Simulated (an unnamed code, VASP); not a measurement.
**Sc in VASP and in the unnamed code**

INCAR

```
PREC     = Accurate       # precision mode
ENCUT    = 520            # plane-wave cutoff, eV
EDIFF    = 1E-8           # SCF threshold, eV
ISMEAR   = -1             # smearing method
SIGMA    = 0.03           # smearing width, eV
LREAL    = False          # projectors in reciprocal space
LASPH    = True           # aspherical terms in the spheres
NELM     = 80             # most SCF steps
ALGO     = Normal         # electronic algorithm
ISIF     = 2              # what is computed and relaxed
LWAVE    = False          # write WAVECAR
LCHARG   = False          # write CHGCAR
GGA      = CA             # functional
LEFG     = True         
NBANDS   = 18             # bands
```

The input KPOINTS:

```
Automatic mesh
0
Gamma
  13 13 7
```

File POSCAR:

```
Sc
1.0
    3.3087978973      0.0330879790      0.0330879790
   -1.6257439182      2.8489590455      0.0121110409
    0.0526800000      0.0526800000      5.2680000000
Sc
2
Direct
    0.3333333333      0.6666666667      0.2500000000
    0.6666666667      0.3333333333      0.7500000000
```

Input for the unnamed code:

```yaml
crystal:
  lattice:
    - [3.3087978973, 0.033087979, 0.033087979]
    - [-1.6257439182, 2.8489590455, 0.0121110409]
    - [0.05268, 0.05268, 5.268]
  atoms:
    - { symbol: Sc, position: [0.3333333333, 0.6666666667, 0.25] }
    - { symbol: Sc, position: [0.6666666667, 0.3333333333, 0.75] }
kpoints:
  mp_grid: { grid: [13, 13, 7] }
scf:
  occupations: { method: fermi_dirac, width: 0.03 }
hamiltonian:
  xc: lda
  pseudopotentials: { kind: all_electron, datasets: crystal }
output:
  forces: true
  stress: true
  eigenvalues: true
  efg: { contact_densities: true }
```

Change from the starting cell: equal xy, yz and zx shear strains of +2 %, crystal datasets.

Alike in both runs: task electric field gradients; functional LDA; k mesh 13 × 13 × 7; occupations fermi-dirac, width 0.03 eV; no spin polarisation.

|  | VASP | unnamed code |
| --- | --- | --- |
| version | VASP 6.6.1 | unnamed code |
| potentials or method | VASP PAW LDA potentials, release 64 (Sc_sv), cutoff 520 eV | all-electron PAW with datasets made for the crystal, scalar-relativistic |

|  | VASP | unnamed code | unnamed code less VASP |
| --- | --- | --- | --- |
| pressure (GPa) | -5.2 | -5.3 | -0.04 |
| traceless stress, the component that is largest in VASP (GPa) | -1.18 | -1.18 | -0.005 |
| rms of the force components (eV/Å) | 0.011 | 0.011 | -0.0001 |
| size of Vzz on the site where it differs most (V/Å²) | 10.3 | 9.5 | -0.74 |

LDA's correlation is that of Perdew and Zunger in VASP and of Perdew and Wang (1992) in the unnamed code. Atom by atom the forces differ by 0.000 eV/Å (rms over components). The unnamed code ran all-electron here, and VASP with PAW potentials.

Run times:

|  | VASP | unnamed code |
| --- | --- | --- |
| wall time | not given | 36 s |
| run on | 1 core | 1 thread |
| processor | Intel Xeon Platinum 8375C (Ice Lake) | Intel Xeon 6975P-C (Granite Rapids) |
| launch command | `mpirun -np 1 vasp_std > vasp.out` | `dft run input.yaml --threads 1 --pin off --max-ram 3072MiB --backend cpu --events-out ev --progress --plain --runs-dir out` |

Each run was timed once on a shared host, so it is rough. A run may also have computed things that aren't shown. The unnamed code was a development build.
